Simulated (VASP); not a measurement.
# NaAl15N15 (a cell with a defect) in VASP: settings compared

The runs below take NaAl15N15 (a cell with a defect) through single point, with PBE, LDA.

Program: VASP 6.6.1. These are calculated values, not measurements. Logs are shortened: lines on timing, memory, paths and dates and some standing lists are left out, and cuts for length are marked.

## Step 1: The cell of the first run

The cell holds a defect, 31 atoms: a = 6.260 Å, b = 6.260 Å, c = 10.035 Å, α = 90.00°, β = 90.00°, γ = 120.00°.

## Step 2: Single point, PBE

The input, INCAR:

```
SYSTEM = NaAl15N15
PREC = Accurate ; ENCUT = 520
EDIFF = 1E-6 ; ISMEAR = -1
SIGMA = 0.01 ; LREAL = Auto
LASPH = .True. ; NELM = 120
ALGO = Normal ; ISIF = 2
LWAVE = .False. ; LCHARG = .False.
GGA = PE ; NBANDS = 84
NELECT = 126.0 ; GGA_COMPAT = .False.
```

The input, KPOINTS:

```
regular mesh
0
Gamma
  1 1 1
  0 0 0
```

The input, POSCAR:

```
NaAl15N15
1.0
    6.2595139128      0.0000000578      0.0000000000
   -3.1297570064      5.4208980350      0.0000000000
    0.0000000000      0.0000000000     10.0348065929
Al Na N
15 1 15
Direct
    0.3306553447      0.1703779515      0.1847407434
    0.3312831049      0.1695511745      0.7599060968
    0.1586058518      0.3424593753      0.9939217692
    0.3341747645      0.6753687296      0.2511833916
    0.1441836760      0.7723337492      0.5150119459
    0.3348446230      0.6623882047      0.7537290264
    0.1565622418      0.8228069778      0.9986142416
    0.8260112391      0.1669714663      0.2511365701
    0.7287674629      0.3564264813      0.5150798586
    0.8385372873      0.1660738835      0.7537688252
    0.6781440884      0.3443881331      0.9986808103
    0.8294463252      0.6714339179      0.2516395340
    0.6605365016      0.8403837735      0.5044400936
    0.8284212327      0.6726643749      0.7532755981
    0.6638130207      0.8371086833      1.0031092308
    0.2016214176      0.2996984598      0.4845890290
    0.1626510310      0.3388975583      0.1903760147
    0.3317934522      0.1690416494      0.9570501144
    0.1699872890      0.3309403753      0.7095010016
    0.3463518430      0.6982961459      0.4343884954
    0.1590847508      0.8302524111      0.1895714067
    0.3328607178      0.6753089493      0.9425036561
    0.1682801887      0.8358822367      0.6948722750
    0.8029107401      0.1543714389      0.4343626438
    0.6707798572      0.3417004503      0.1895911281
    0.8255003140      0.1679764379      0.9424793366
    0.6651404568      0.3328353038      0.6948805677
    0.8299477106      0.6702238597      0.4444379134
    0.6664381067      0.8347277338      0.1901080588
    0.8284339152      0.6723470383      0.9399301913
    0.6661556875      0.8348668519      0.6930814922
```

Potentials or basis: VASP PAW PBE potentials, release 64 (Al, Na_pv, N).

Command:

```console
cat potpaw_PBE.64/Al/POTCAR potpaw_PBE.64/Na_pv/POTCAR potpaw_PBE.64/N/POTCAR > POTCAR
mpirun -np 1 vasp_gam > vasp.out
```

OUTCAR:

```text
SYSTEM = NaAl15N15
   PREC = Accurate
   ENCUT = 520
   EDIFF = 1E-6
   ISMEAR = -1
   LREAL = Auto
   LASPH = .True.
   NELM = 120
   ISIF = 2
   GGA = PE
   NELECT = 126.0

 ion  position               nearest neighbor table
   1  0.331  0.170  0.185-  17 1.83  25 1.84  21 1.84  18 2.28  11 2.65   7 2.65   3 2.67   4 3.18
                             8 3.18  12 3.20  12 3.20   8 3.22   4 3.22
   2  0.331  0.170  0.760-  19 1.82  23 1.92  27 1.92  18 1.98   3 3.00   7 3.04  11 3.05  10 3.07
                             6 3.07  14 3.13  14 3.13   6 3.19  10 3.19   5 3.27   9 3.27
   3  0.159  0.342  0.994-  22 1.88  26 1.88  18 1.91  17 1.97   1 2.67   6 2.97  10 2.97   2 3.00
                             7 3.01  11 3.01  15 3.13  15 3.13   8 3.15   4 3.15  11 3.25   7 3.25
   4  0.334  0.675  0.251-  20 1.84  21 1.89  29 1.90  17 1.92  15 3.06   8 3.08   5 3.08   7 3.09
                            13 3.10  12 3.11  12 3.15   3 3.15   1 3.18   8 3.18   1 3.22
   5  0.144  0.772  0.515-  20 1.75  23 1.84  28 1.88   9 2.60   6 2.91  14 2.96  13 3.04   4 3.08
                            12 3.17  13 3.26   2 3.27
   6  0.335  0.662  0.754-  19 1.85  22 1.90  31 1.90  23 1.94   5 2.91   3 2.97  14 3.06  13 3.06
                             7 3.07  15 3.07   2 3.07  10 3.11  10 3.15   2 3.19  14 3.20
   7  0.157  0.823  0.999-  22 1.85  30 1.88  21 1.92  18 1.92   1 2.65  11 2.99   3 3.01  14 3.04
                             2 3.04   6 3.07   4 3.09  12 3.10  15 3.13  15 3.13   3 3.25  11 3.26
   8  0.826  0.167  0.251-  24 1.84  25 1.89  29 1.90  17 1.92  15 3.06   4 3.08   9 3.08  11 3.09
                            13 3.10  12 3.11  12 3.15   3 3.15   4 3.18   1 3.18   1 3.22
   9  0.729  0.356  0.515-  24 1.75  27 1.84  28 1.88   5 2.60  10 2.91  14 2.96  13 3.04   8 3.08
                            12 3.17  13 3.27   2 3.27
  10  0.839  0.166  0.754-  19 1.85  26 1.90  31 1.90  27 1.94   9 2.91   3 2.97  14 3.06  13 3.06
                            11 3.07  15 3.07   2 3.07   6 3.11   6 3.15   2 3.19  14 3.20
  11  0.678  0.344  0.999-  26 1.85  30 1.87  25 1.92  18 1.92   1 2.65   7 2.99   3 3.01  14 3.04
                             2 3.05  10 3.07   8 3.09  12 3.10  15 3.13  15 3.13   3 3.25   7 3.26
  12  0.829  0.671  0.252-  29 1.87  21 1.89  25 1.89  28 1.93  15 3.07  11 3.10   7 3.10   4 3.11
                             8 3.11  13 3.13   8 3.15   4 3.15   5 3.17   9 3.17   1 3.20   1 3.20
  13  0.661  0.840  0.504-  24 1.84  20 1.84  31 1.89  28 1.94   9 3.04   5 3.04   6 3.06  10 3.06
                            14 3.09   4 3.10   8 3.10  12 3.13   5 3.26   9 3.27
  14  0.828  0.673  0.753-  31 1.86  30 1.87  27 1.93  23 1.93   5 2.96   9 2.96   7 3.04  11 3.04
                            10 3.06   6 3.06  15 3.08  13 3.09   2 3.13   2 3.13   6 3.20  10 3.20
  15  0.664  0.837  0.003-  29 1.88  26 1.89  22 1.89  30 1.89   4 3.06   8 3.06  10 3.07  12 3.07
                             6 3.07  14 3.08  11 3.13   7 3.13   3 3.13   7 3.13  11 3.13   3 3.13
  16  0.202  0.300  0.485-  20 2.24  24 2.24  19 2.28
  17  0.163  0.339  0.190-   1 1.83   4 1.92   8 1.92   3 1.97
  18  0.332  0.169  0.957-   3 1.91   7 1.92  11 1.92   2 1.98   1 2.28
  19  0.170  0.331  0.710-   2 1.82   6 1.85  10 1.85  16 2.28
  20  0.346  0.698  0.434-   5 1.75   4 1.84  13 1.84  16 2.24
  21  0.159  0.830  0.190-   1 1.84  12 1.89   4 1.89   7 1.92
  22  0.333  0.675  0.943-   7 1.85   3 1.88  15 1.89   6 1.90
  23  0.168  0.836  0.695-   5 1.84   2 1.92  14 1.93   6 1.94
  24  0.803  0.154  0.434-   9 1.75   8 1.84  13 1.84  16 2.24
  25  0.671  0.342  0.190-   1 1.84  12 1.89   8 1.89  11 1.92
  26  0.826  0.168  0.942-  11 1.85   3 1.88  15 1.89  10 1.90
  27  0.665  0.333  0.695-   9 1.84   2 1.92  14 1.93  10 1.94
  28  0.830  0.670  0.444-   9 1.88   5 1.88  12 1.93  13 1.94
  29  0.666  0.835  0.190-  12 1.87  15 1.88   8 1.90   4 1.90
  30  0.828  0.672  0.940-  14 1.87  11 1.87   7 1.88  15 1.89
  31  0.666  0.835  0.693-  14 1.86  13 1.89  10 1.90   6 1.90

  LATTYP: Found a hexagonal cell.
 ALAT       =     6.2595139128
 C/A-ratio  =     1.6031287306

  Lattice vectors:

 A1 = (   6.2595139128,   0.0000000578,   0.0000000000)
 A2 = (  -3.1297570064,   5.4208980350,   0.0000000000)
 A3 = (   0.0000000000,   0.0000000000,  10.0348065929)

Analysis of symmetry for initial positions (statically):
=====================================================================
 Subroutine PRICEL returns:
 Original cell was already a primitive cell.

 Routine SETGRP: Setting up the symmetry group for a
 hexagonal supercell.

 Subroutine GETGRP returns: Found  1 space group operations
 (whereof  1 operations were pure point group operations)
 out of a pool of 24 trial point group operations.

The static configuration has the point symmetry C_1 .

Analysis of symmetry for dynamics (positions and initial velocities):
=====================================================================
 Subroutine PRICEL returns:
 Original cell was already a primitive cell.

 Routine SETGRP: Setting up the symmetry group for a
 hexagonal supercell.

 Subroutine GETGRP returns: Found  1 space group operations
 (whereof  1 operations were pure point group operations)
[... 101 lines left out ...]
    -0.000000002  0.184471279  0.000000000     0.000000000  1.000000000  0.000000000
     0.000000000  0.000000000  0.099653141     0.000000000  0.000000000  1.000000000

  Length of vectors
     0.184471279  0.184471279  0.099653141

  Shift w.r.t. Gamma in fractional coordinates (k-lattice)
     0.000000000  0.000000000  0.000000000

 Subroutine IBZKPT returns following result:
 ===========================================

 Found      1 irreducible k-points:

 Following reciprocal coordinates:
            Coordinates               Weight
  0.000000  0.000000  0.000000      1.000000
   k-points           NKPTS =      1   k-points in BZ     NKDIM =      1   number of bands    NBANDS=     84
   number of dos      NEDOS =    301   number of ions     NIONS =     31
   total plane-waves  NPLWV = 184320
   dimension x,y,z NGX =    48 NGY =   48 NGZ =   80
   dimension x,y,z NGXF=    96 NGYF=   96 NGZF=  160
   ions per type =              15   1  15
   NGX,Y,Z   is equivalent  to a cutoff of  12.75, 12.75, 13.25 a.u.
   NGXF,Y,Z  is equivalent  to a cutoff of  25.50, 25.50, 26.51 a.u.
 SYSTEM =  NaAl15N15
   PREC   = accura    normal or accurate (medium, high low for compatibility)
   ISTART =      0    job   : 0-new  1-cont  2-samecut
   ICHARG =      2    charge: 1-file 2-atom 10-const
   ISPIN  =      1    spin polarized calculation?
   LNONCOLLINEAR =      F non collinear calculations
   LSORBIT =      F    spin-orbit coupling
   LASPH  =      T    aspherical Exc in radial PAW
   ENCUT  =  520.0 eV  38.22 Ry    6.18 a.u.  11.64 11.64 18.66*2*pi/ulx,y,z
   NELM   =    120;   NELMIN=  2; NELMDL= -5     # of ELM steps
   EDIFF  = 0.1E-05   stopping-criterion for ELM
   LREAL  =      T    real-space projection
   EDIFFG = 0.1E-04   stopping-criterion for IOM
   NSW    =      0    number of steps for IOM
   IBRION =     -1    ionic relax: 0-MD 1-quasi-New 2-CG
   NFREE  =      0    steps in history (QN), initial steepest desc. (CG)
   ISIF   =      2    stress and relaxation
   ISYM   =      2    0-nonsym 1-usesym 2-fastsym
   POTIM  = 0.5000    time-step for ionic-motion
   TEBEG  =    0.0;   TEEND  =   0.0 temperature during run
   PSTRESS=    0.0 pullay stress
   NELECT =     126.0000    total number of electrons
   NUPDOWN=      -1.0000    fix difference up-down
   EMIN   =  10.00;   EMAX   =-10.00  energy-range for DOS
   EFERMI =   0.00;   METHOD = LEGACY
   ISMEAR =    -1;   SIGMA  =   0.01  broadening in eV -4-tet -1-fermi 0-gaus
   EFERMI_NEDOS =   21; number of points for ismear=-14 and -15
   IALGO  =     38    algorithm
   IMIX   =      4    mixing-type and parameters
     AMIX     =   0.40;   BMIX     =  1.00
     AMIX_MAG =   1.60;   BMIX_MAG =  1.00
  volume/ion in A,a.u.               =      10.98        74.12
  Fermi-wavevector in a.u.,A,eV,Ry     =   1.175325  2.221043 18.794944  1.381389
  Thomas-Fermi vector in A             =   2.311708
   LORBIT       =      0    0 simple, 1 ext, 2 COOP (PROOUT), +10 PAW based schemes
   GGA     = PE    functional components
   LHFCALC =     F    Hartree Fock is set to
   AEXX    =    0.0000 exact exchange contribution
   IVDW    =     0    specifies the selected vdW correction
   LEPSILON=     F    determine dielectric tensor
   LRPA    =     F    only Hartree local field effects (RPA)
 non-spin polarized calculation
  energy-cutoff  :      520.00
  volume of cell :      340.50
 maximum number of plane-waves:      4582
 NGX is ok and might be reduce to    48

 number of electron     125.9999999 magnetization

 Free energy of the ion-electron system (eV)
  ---------------------------------------------------
  ext. energy  EPLUGINS =         0.00000000
  ---------------------------------------------------
  free energy    TOTEN  =      -218.52937834 eV

  energy without entropy =     -218.52937834  energy(sigma->0) =     -218.52937834

 E-fermi :   6.8323     XC(G=0): -10.5242

 val. band max:        6.5571481409   @ k =   0.0000   0.0000   0.0000
 cond. band min:       7.1892276120   @ k =   0.0000   0.0000   0.0000
 fundamental gap:      0.6320794711
 Fermi energy:         6.8322557750

 k-point     1 :       0.0000    0.0000    0.0000
  band No.  band energies     occupation
      1     -16.0519      2.00000
      2     -15.9733      2.00000
      3     -15.9503      2.00000
      4      -9.4034      2.00000
      5      -8.5932      2.00000
      6      -8.4159      2.00000
[... 67 lines left out ...]
     74      11.6179      0.00000
     75      11.7651      0.00000
 [bands above 75 left out]

------------------------ aborting loop because EDIFF is reached ----------------------------------------

  FORCE on cell =-STRESS in cart. coord.  units (eV):
  Direction    XX          YY          ZZ          XY          YZ          ZX
  --------------------------------------------------------------------------------------
  -------------------------------------------------------------------------------------
  Total       10.4856245     12.9406497    -12.9144216      2.0075261     -0.6023852      0.9878632
  in kB       49.3382823     60.8899767    -60.7665651      9.4460648     -2.8344187      4.6482183
  external PRESSURE =      16.4872313 kB  Pullay stress =       0.0000000 kB

 VOLUME and BASIS-vectors are now :
 -----------------------------------------------------------------------------
  energy-cutoff  :      520.00
  volume of cell :      340.50
      direct lattice vectors                 reciprocal lattice vectors
     6.259513913  0.000000058  0.000000000     0.159756813  0.092235641  0.000000000
    -3.129757006  5.420898035  0.000000000    -0.000000002  0.184471279  0.000000000
     0.000000000  0.000000000 10.034806593     0.000000000  0.000000000  0.099653141

 POSITION                                       TOTAL-FORCE (eV/Angst)
 -----------------------------------------------------------------------------------
      1.53650      0.92360      1.85384         0.212937     -0.122710     -0.091885
      1.54302      0.91912      7.62551         0.096279     -0.042245     -0.540721
     -0.07902      1.85644      9.97381        -0.018384     -0.005420     -0.400500
     -0.02197      3.66111      2.52058         0.115894      0.014043     -0.272224
     -1.51470      4.18674      5.16805         0.056975      0.477621     -0.286366
      0.02285      3.59074      7.56353         0.150614     -0.052144     -0.382618
[... 23 lines left out ...]
      3.08131      3.64472      9.43202         0.381584     -0.209931      0.186788
      1.55688      4.52573      6.95494        -0.225798      0.125633      0.281373
 -----------------------------------------------------------------------------------
    total drift:                               -0.010042     -0.004219      0.018187

  FREE ENERGIE OF THE ION-ELECTRON SYSTEM (eV)
  ---------------------------------------------------
  free  energy   TOTEN  =      -218.5293783366 eV

  energy  without entropy=     -218.5293783366  energy(sigma->0) =     -218.52937834
```

It used 65 s of CPU time on 1 thread of Intel(R) Xeon(R) Processor (Emerald Rapids), with other jobs on the host.

What came out:

```yaml
Free_energy: -218.5294 eV
Largest_force: 1.595 eV/Å
```

Forces on the atoms (eV/Å):
```
Al   0.213 -0.123 -0.092
Al   0.096 -0.042 -0.541
Al  -0.018 -0.005 -0.401
Al   0.116  0.014 -0.272
Al   0.057  0.478 -0.286
Al   0.151 -0.052 -0.383
Al  -0.080  0.288 -0.281
Al   0.044 -0.110 -0.258
Al  -0.389 -0.296 -0.292
Al   0.116 -0.096 -0.387
Al  -0.288 -0.089 -0.291
Al   0.131 -0.077 -0.517
Al  -0.393  0.222 -0.441
Al   0.112 -0.073 -0.368
Al  -0.182  0.104 -0.475
Na  -0.088  0.052 -0.183
N    0.075 -0.057  0.100
N    0.181 -0.099  0.868
N   -0.081  0.047  1.592
N    0.106  0.121  0.132
N   -0.212  0.431 -0.131
N    0.092 -0.239  0.296
N   -0.216 -0.001  0.337
N   -0.037 -0.142  0.128
N   -0.484 -0.024 -0.133
N    0.269  0.053  0.307
N   -0.103  0.170  0.340
N    0.764 -0.428  0.682
N   -0.109  0.059  0.482
N    0.382 -0.210  0.187
N   -0.226  0.126  0.281
```

Caveat: the k points lie up to 1.16 Å⁻¹ apart, too coarse for converged energies, forces and pressures; the cell carries a net charge on a neutralising background, which shifts energy and pressure; the cell is charged against a uniform background, so pressure and absolute levels hang on convention.

## Step 3: Single point, LDA

The input, INCAR:

```
PREC = Accurate
ENCUT = 520
EDIFF = 1E-6
ISMEAR = -1
SIGMA = 0.01
LREAL = Auto
LASPH = T
NELM = 120
ALGO = Normal
ISIF = 2
LWAVE = F
LCHARG = F
GGA = CA
NBANDS = 84
NELECT = 126.0
GGA_COMPAT = F
```

The input, KPOINTS:

```
Automatic mesh
0
Gamma
  1 1 1
  0.25 0.25 0.25
```

POSCAR is that of step 2.

Potentials or basis: VASP PAW LDA potentials, release 64 (Al, Na_pv, N).

Command:

```console
cat potpaw_LDA.64/Al/POTCAR potpaw_LDA.64/Na_pv/POTCAR potpaw_LDA.64/N/POTCAR > POTCAR
mpirun -np 1 vasp_std > vasp.out
```

Run time: 4.8 min. Hardware: 1 thread of Intel Xeon 8481C, shared host; peak memory 0.4 GiB.

The run converged. Its results:

```
Free energy   : -252.4696 eV
Largest force : 0.277 eV/Å
```

Forces in eV/Å, atoms in the order of the input:
```
Al   0.177 -0.105 -0.084
Al   0.161 -0.080 -0.011
Al  -0.149  0.073  0.027
Al   0.108 -0.070  0.007
Al   0.013  0.050  0.108
Al   0.094 -0.036 -0.002
Al  -0.094  0.100  0.041
Al   0.114 -0.057  0.015
Al  -0.041 -0.042  0.104
Al   0.073 -0.054 -0.004
Al  -0.132  0.019  0.029
Al   0.091 -0.059  0.019
Al  -0.082  0.036 -0.016
Al   0.131 -0.084  0.040
Al  -0.141  0.081  0.015
Na  -0.207  0.121  0.022
N   -0.246  0.125 -0.014
N    0.177 -0.096  0.080
N   -0.215  0.124  0.049
N    0.108 -0.155 -0.030
N   -0.109  0.147 -0.149
N    0.207 -0.146 -0.018
N   -0.153  0.010  0.085
N    0.187 -0.001 -0.033
N   -0.188  0.034 -0.151
N    0.244 -0.094 -0.005
N   -0.080  0.110  0.090
N    0.088 -0.030 -0.060
N   -0.155  0.085 -0.025
N    0.199 -0.106 -0.042
N   -0.182  0.100 -0.088
```

Levels at points of the mesh, in eV from the Fermi level:
```
           k point  band 61  band 62  band 63  band 64  band 65  band 66
(0.25, 0.25, 0.25)    -1.14    -1.01    -0.33     1.88     3.52     3.92
```

Caveat: the k points lie up to 0.58 Å⁻¹ apart; the cell carries a net charge on a neutralising background, which shifts energy and pressure; the cell is charged against a uniform background, so pressure and absolute levels hang on convention.
